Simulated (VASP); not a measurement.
# Zn16HSe16 (a cell with a defect) in VASP: single point with PBE

Aim: the single point of Zn16HSe16 (a cell with a defect) with PBE.

Program: VASP 6.6.1. These are calculated values, not measurements. Logs are shortened: lines on timing, memory, paths and dates and some standing lists are left out, and cuts for length are marked.

## 1. The cell of the first run

The cell holds a defect, 33 atoms: a = 9.812 Å, b = 9.812 Å, c = 9.812 Å, α = 109.47°, β = 109.47°, γ = 109.47°.

## 2. Single point, PBE

INCAR reads:

```
SYSTEM = Zn16HSe16
PREC = Accurate
ENCUT = 400
EDIFF = 1E-6
ISMEAR = -1
SIGMA = 0.01
LREAL = Auto
LASPH = .True.
NELM = 120
ALGO = Normal
ISIF = 2
LWAVE = .False.
LCHARG = .False.
GGA = PE
NELECT = 288.0
NBANDS = 166
GGA_COMPAT = .False.
```

KPOINTS reads:

```
Automatic mesh
0
Gamma
  2 2 2
  0.5 0.5 0.5
```

POSCAR reads:

```
Zn16HSe16
1.0
   -5.6648850000      5.6648850000     -5.6648850000
    5.6648850000      5.6648850000      5.6648850000
    5.6648850000     -5.6648850000     -5.6648850000
Zn Se H
16 16 1
Direct
   -0.0092139800     -0.0024806000     -0.0020318300
    0.0025280800      0.2503631200      0.7549893600
    0.0050327100      0.5036897400      0.5104346100
   -0.0003921500      0.7504381700      0.2522338500
    0.2451073200     -0.0024381600      0.7436338900
    0.2442155900      0.2503853600      0.4968252200
    0.2435857300      0.5031721300      0.2507939500
    0.2541595300      0.7507844900      0.0068626400
    0.5043872000     -0.0025461900      0.5044518300
    0.4609579300      0.2503422900      0.2133996900
    0.4978872200      0.5031414900     -0.0035968800
    0.4995387300      0.7502804800      0.7521409300
    0.7516806200     -0.0029319000      0.2570972100
    0.7440994100      0.2503755100     -0.0042987300
    0.7572673800      0.5032605900      0.7573917800
    0.7537327900      0.7499718900      0.5064354100
   -0.0003334700     -0.0003772000      0.2506367200
   -0.0040301300      0.2503476300      0.0045539400
    0.0056026700      0.5018090200      0.7584144500
   -0.0024068300      0.7456033000      0.4987109800
    0.2348629100     -0.0113007000     -0.0123242500
    0.2519439600      0.2503523900      0.7485452400
    0.2504311600      0.5011118900      0.5013648900
    0.2508305800      0.7551555400      0.2551011700
    0.4976719400     -0.0005897200      0.7521958500
    0.5135007200      0.2503447600      0.4951264500
    0.4965005200      0.5119779500      0.2493191300
    0.5023557100      0.7551076200      0.0034380400
    0.7541988900     -0.0010379500      0.5069926900
    0.7426674000      0.2504008500      0.2665510400
    0.7486087600      0.5013223000      0.0031792300
    0.7460426300      0.7455429000      0.7502850400
    0.6339570800      0.2505220400      0.3862767200
```

Potentials or basis: VASP PAW PBE potentials, release 64 (Zn, Se, H).

On the command line:

```console
$ cat potpaw_PBE.64/Zn/POTCAR potpaw_PBE.64/Se/POTCAR potpaw_PBE.64/H/POTCAR > POTCAR
$ mpirun -np 1 vasp_std > vasp.out
```

OUTCAR:

```text
SYSTEM = Zn16HSe16
   PREC = Accurate
   ENCUT = 400
   EDIFF = 1E-6
   ISMEAR = -1
   LREAL = Auto
   LASPH = .True.
   NELM = 120
   ISIF = 2
   GGA = PE
   NELECT = 288.0

 ion  position               nearest neighbor table
   1  0.991  0.998  0.998-  32 2.44  18 2.44  17 2.44  21 2.46
   2  0.003  0.250  0.755-  29 2.45  19 2.45  22 2.47  18 2.47
   3  0.005  0.504  0.510-  19 2.44  20 2.44  23 2.45  30 2.49
   4  1.000  0.750  0.252-  24 2.44  20 2.44  17 2.45  31 2.45
   5  0.245  0.998  0.744-  20 2.44  22 2.44  25 2.45  21 2.46
   6  0.244  0.250  0.497-  23 2.43  17 2.43  22 2.45  26 2.65
   7  0.244  0.503  0.251-  24 2.44  18 2.44  23 2.44  27 2.46
   8  0.254  0.751  0.007-  24 2.43  28 2.43  19 2.44  21 2.47
   9  0.504  0.997  0.504-  29 2.44  24 2.44  25 2.45  26 2.49
  10  0.461  0.250  0.213-  33 1.96  27 2.36  21 2.36  30 2.64  26 2.64
  11  0.498  0.503  0.996-  28 2.44  22 2.44  31 2.44  27 2.46
  12  0.500  0.750  0.752-  32 2.44  28 2.44  23 2.45  25 2.45
  13  0.752  0.997  0.257-  29 2.44  28 2.44  17 2.45  30 2.49
  14  0.744  0.250  0.996-  31 2.42  25 2.42  18 2.44  30 2.66
  15  0.757  0.503  0.757-  19 2.44  32 2.44  31 2.45  26 2.49
  16  0.754  0.750  0.506-  32 2.43  20 2.43  29 2.44  27 2.47
  17  1.000  1.000  0.251-   6 2.43   1 2.44  13 2.45   4 2.45
  18  0.996  0.250  0.005-   7 2.44   1 2.44  14 2.44   2 2.47
  19  0.006  0.502  0.758-   3 2.44  15 2.44   8 2.44   2 2.45
  20  0.998  0.746  0.499-  16 2.43   5 2.44   3 2.44   4 2.44
  21  0.235  0.989  0.988-  10 2.36   5 2.46   1 2.46   8 2.47
  22  0.252  0.250  0.749-  11 2.44   5 2.44   6 2.45   2 2.47
  23  0.250  0.501  0.501-   6 2.43   7 2.44   3 2.45  12 2.45
  24  0.251  0.755  0.255-   8 2.43   7 2.44   9 2.44   4 2.44
  25  0.498  0.999  0.752-  14 2.42   5 2.45   9 2.45  12 2.45
  26  0.514  0.250  0.495-  33 1.84   9 2.49  15 2.49  10 2.64   6 2.65
  27  0.497  0.512  0.249-  10 2.36  11 2.46   7 2.46  16 2.47
  28  0.502  0.755  0.003-   8 2.43  11 2.44  13 2.44  12 2.44
  29  0.754  0.999  0.507-  13 2.44   9 2.44  16 2.44   2 2.45
  30  0.743  0.250  0.267-  33 1.83   3 2.49  13 2.49  10 2.64  14 2.66
  31  0.749  0.501  0.003-  14 2.42  11 2.44  15 2.45   4 2.45
  32  0.746  0.746  0.750-  16 2.43   1 2.44  15 2.44  12 2.44
  33  0.634  0.251  0.386-  30 1.83  26 1.84  10 1.96

  LATTYP: Found a body centered cubic cell.
 ALAT       =    11.3297700000

  Lattice vectors:

 A1 = (  -5.6648850000,   5.6648850000,  -5.6648850000)
 A2 = (   5.6648850000,   5.6648850000,   5.6648850000)
 A3 = (   5.6648850000,  -5.6648850000,  -5.6648850000)

Analysis of symmetry for initial positions (statically):
=====================================================================
 Subroutine PRICEL returns:
 Original cell was already a primitive cell.

[... 170 lines left out ...]
   POTIM  = 0.5000    time-step for ionic-motion
   TEBEG  =    0.0;   TEEND  =   0.0 temperature during run
   PSTRESS=    0.0 pullay stress
   NELECT =     288.0000    total number of electrons
   NUPDOWN=      -1.0000    fix difference up-down
   EMIN   =  10.00;   EMAX   =-10.00  energy-range for DOS
   EFERMI =   0.00;   METHOD = LEGACY
   ISMEAR =    -1;   SIGMA  =   0.01  broadening in eV -4-tet -1-fermi 0-gaus
   EFERMI_NEDOS =   21; number of points for ismear=-14 and -15
   IALGO  =     38    algorithm
   IMIX   =      4    mixing-type and parameters
     AMIX     =   0.40;   BMIX     =  1.00
     AMIX_MAG =   1.60;   BMIX_MAG =  1.00
  volume/ion in A,a.u.               =      22.04       148.70
  Fermi-wavevector in a.u.,A,eV,Ry     =   1.202249  2.271922 19.665910  1.445404
  Thomas-Fermi vector in A             =   2.338036
   LORBIT       =      0    0 simple, 1 ext, 2 COOP (PROOUT), +10 PAW based schemes
   GGA     = PE    functional components
   LHFCALC =     F    Hartree Fock is set to
   AEXX    =    0.0000 exact exchange contribution
   IVDW    =     0    specifies the selected vdW correction
   LEPSILON=     F    determine dielectric tensor
   LRPA    =     F    only Hartree local field effects (RPA)
 non-spin polarized calculation
  energy-cutoff  :      400.00
  volume of cell :      727.17
 maximum number of plane-waves:     13258
   NGX = 31   NGY = 31   NGZ = 31

 number of electron     288.0000010 magnetization

 Free energy of the ion-electron system (eV)
  ---------------------------------------------------
  ext. energy  EPLUGINS =         0.00000000
  ---------------------------------------------------
  free energy    TOTEN  =      -100.47752404 eV

  energy without entropy =     -100.47752404  energy(sigma->0) =     -100.47752404

 E-fermi :   1.5187     XC(G=0):  -9.3236

 val. band max:        1.2404131912   @ k =   0.2500   0.2500  -0.2500
 cond. band min:       3.7194249024   @ k =   0.2500   0.2500   0.2500
 fundamental gap:      2.4790117112
 Fermi energy:         1.5186949829

 k-point     1 :       0.2500    0.2500    0.2500
  band No.  band energies     occupation
      1     -11.6296      2.00000
      2     -11.2830      2.00000
      3     -11.2686      2.00000
      4     -11.2616      2.00000
      5     -10.9630      2.00000
      6     -10.8192      2.00000
[... 625 lines left out ...]
    155       5.7196      0.00000
    156       5.7676      0.00000
 [bands above 156 left out]

------------------------ aborting loop because EDIFF is reached ----------------------------------------

  FORCE on cell =-STRESS in cart. coord.  units (eV):
  Direction    XX          YY          ZZ          XY          YZ          ZX
  --------------------------------------------------------------------------------------
  -------------------------------------------------------------------------------------
  Total        4.1699066      4.1656143      6.3483677      2.4576367     -0.0138679      0.0080542
  in kB        9.1876327      9.1781754     13.9874766      5.4149566     -0.0305554      0.0177459
  external PRESSURE =      10.7844282 kB  Pullay stress =       0.0000000 kB

 VOLUME and BASIS-vectors are now :
 -----------------------------------------------------------------------------
  energy-cutoff  :      400.00
  volume of cell :      727.17
      direct lattice vectors                 reciprocal lattice vectors
    -5.664885000  5.664885000 -5.664885000     0.000000000  0.088263045 -0.088263045
     5.664885000  5.664885000  5.664885000     0.088263045  0.088263045  0.000000000
     5.664885000 -5.664885000 -5.664885000     0.088263045  0.000000000 -0.088263045

 POSITION                                       TOTAL-FORCE (eV/Angst)
 -----------------------------------------------------------------------------------
      5.69152      5.61015     -5.61523        -0.000656     -0.001043     -0.005691
      5.68088     -2.84433     -2.87297         0.002050     -0.000574      0.000149
      5.71639     -0.00970     -0.06672        -0.011580     -0.005124     -0.000434
      0.01736      8.48493     -2.84039        -0.004655      0.004258      0.011983
      8.47517      2.82698      0.04997        -0.004378     -0.000365     -0.005440
      2.84941     -0.01260     -2.77951        -0.025810      0.022794     -0.022367
[... 25 lines left out ...]
      4.24745      4.19938     -4.25311         0.013179      0.001844      0.002617
      0.01610      2.82226     -4.36033        -0.021160      0.018781     -0.011312
 -----------------------------------------------------------------------------------
    total drift:                                0.030822     -0.018440     -0.004859

  FREE ENERGIE OF THE ION-ELECTRON SYSTEM (eV)
  ---------------------------------------------------
  free  energy   TOTEN  =      -100.4775240377 eV

  energy  without entropy=     -100.4775240377  energy(sigma->0) =     -100.47752404
```

OSZICAR:

```text
N       E                     dE             d eps       ncg     rms          rms(c)
DAV:   1     0.237602892542E+04    0.23760E+04   -0.10786E+05  1328   0.167E+03
DAV:   2     0.316379231183E+03   -0.20596E+04   -0.19949E+04  1328   0.430E+02
DAV:   3    -0.754084303447E+02   -0.39179E+03   -0.37792E+03  1448   0.168E+02
DAV:   4    -0.104281263186E+03   -0.28873E+02   -0.28626E+02  1488   0.449E+01
DAV:   5    -0.104892630208E+03   -0.61137E+00   -0.60831E+00  1488   0.617E+00    0.193E+01
DAV:   6    -0.100454544165E+03    0.44381E+01   -0.11128E+01  1800   0.376E+01    0.148E+01
DAV:   7    -0.100551412220E+03   -0.96868E-01   -0.12037E+01  1496   0.831E+00    0.531E+00
DAV:   8    -0.100471920901E+03    0.79491E-01   -0.10002E+00  1656   0.103E+01    0.198E+00
DAV:   9    -0.100476463352E+03   -0.45425E-02   -0.20820E-01  1632   0.475E+00    0.574E-01
DAV:  10    -0.100475643470E+03    0.81988E-03   -0.28547E-02  1520   0.206E+00    0.267E-01
DAV:  11    -0.100476933638E+03   -0.12902E-02   -0.12512E-02  1456   0.563E-01    0.169E-01
DAV:  12    -0.100477520005E+03   -0.58637E-03   -0.38325E-03  1720   0.668E-01    0.769E-02
DAV:  13    -0.100477604496E+03   -0.84491E-04   -0.12421E-03  1432   0.238E-01    0.460E-02
DAV:  14    -0.100477499575E+03    0.10492E-03   -0.62903E-04  1712   0.195E-01    0.228E-02
DAV:  15    -0.100477525018E+03   -0.25443E-04   -0.16433E-04  1608   0.696E-02    0.143E-02
DAV:  16    -0.100477523654E+03    0.13641E-05   -0.33648E-05  1552   0.540E-02    0.860E-03
DAV:  17    -0.100477524038E+03   -0.38358E-06   -0.39596E-06  1200   0.110E-02
   1 F= -.10047752E+03 E0= -.10047752E+03  d E =-.250415E-12
```

Run time: 26 min. Hardware: 1 thread of Intel Xeon 8259CL, shared host; peak memory 0.68 GiB.

Results:

| Property | Result |
| --- | --- |
| Free energy | -100.4775 eV |
| Largest force | 0.115 eV/Å |

Forces in eV/Å, atoms in the order of the input:
```
Zn  -0.001 -0.001 -0.006
Zn   0.002 -0.001  0.000
Zn  -0.012 -0.005  0.000
Zn  -0.005  0.004  0.012
Zn  -0.004  0.000 -0.005
Zn  -0.026  0.023 -0.022
Zn   0.000  0.002 -0.006
Zn   0.007  0.008  0.000
Zn   0.005 -0.002 -0.003
Zn   0.000 -0.001 -0.012
Zn   0.002  0.002 -0.006
Zn  -0.005  0.006  0.012
Zn   0.005  0.012  0.000
Zn   0.030 -0.032 -0.029
Zn   0.001 -0.005 -0.003
Zn  -0.010 -0.009  0.002
Se   0.006 -0.006 -0.002
Se   0.007 -0.008 -0.001
Se  -0.002 -0.004  0.000
Se   0.004  0.014  0.009
Se  -0.021 -0.017 -0.001
Se  -0.002  0.001  0.000
Se   0.003 -0.005  0.000
Se   0.000 -0.013  0.001
Se   0.002  0.001  0.005
Se   0.079 -0.078  0.031
Se   0.019  0.022 -0.002
Se  -0.012 -0.003  0.004
Se   0.009  0.004  0.001
Se  -0.069  0.070  0.027
Se  -0.003  0.000  0.006
Se   0.013  0.002  0.003
H   -0.021  0.019 -0.011
```

Caveat: the cell carries a net charge on a neutralising background, which shifts energy and pressure; the cell is charged against a uniform background, so pressure and absolute levels hang on convention.
